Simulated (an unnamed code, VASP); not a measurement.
# One calculation of Yb, two programs

```
Yb
1.0
     3.58380    0.00000    0.00000
    -1.79190    3.10366    0.00000
     0.00000    0.00000   11.69926
Yb
4
Direct
  0.00000 0.00000 0.00000
  0.00000 0.00000 0.50000
  0.33333 0.66667 0.25000
  0.66667 0.33333 0.75000
```

Alike in both runs: functional PBEsol; k mesh 9 × 9 × 3; occupations fermi-dirac, width 0.1 eV; no spin polarisation.

The unnamed code relaxed the structure, and its values are those at the end. VASP's run is a single point on that final structure, the one shown.

|  | VASP | unnamed code |
| --- | --- | --- |
| version | VASP 6.6.1 | unnamed code |
| potentials or method | VASP PAW PBE potentials, release 64 (Yb) | plane waves (420 eV) with PAW, scalar-relativistic |
| plane-wave cutoff (eV) | 690 | 420 |
| valence electrons in the cell | 96 | 96 |

|  | VASP | unnamed code | unnamed code less VASP |
| --- | --- | --- | --- |
| pressure (GPa) | -0.4 | 0.0 | +0.37 |

VASP's potentials were made for PBE, not for PBEsol, and the unnamed code warns of the same on its side.

Spin-orbit coupling is off throughout.

Run times:

|  | unnamed code | VASP |
| --- | --- | --- |
| wall time | 48 s | not given |
| run on | 2 threads | 4 cores (one MPI rank each) |
| processor | Intel Xeon Platinum 8488C (Sapphire Rapids) | Intel Xeon Platinum 8375C (Ice Lake) |
| launch command | `dft run input.yaml --threads 2 --pin off --max-ram 5120MiB --backend cpu --events-out ev --progress --plain --runs-dir out` | `mpirun -np 4 vasp_std > vasp.out` |

Each time is that of a single run on a shared host, so it is rough. The unnamed code's time covers its whole relaxation, of 8 steps. The unnamed code was a development build.
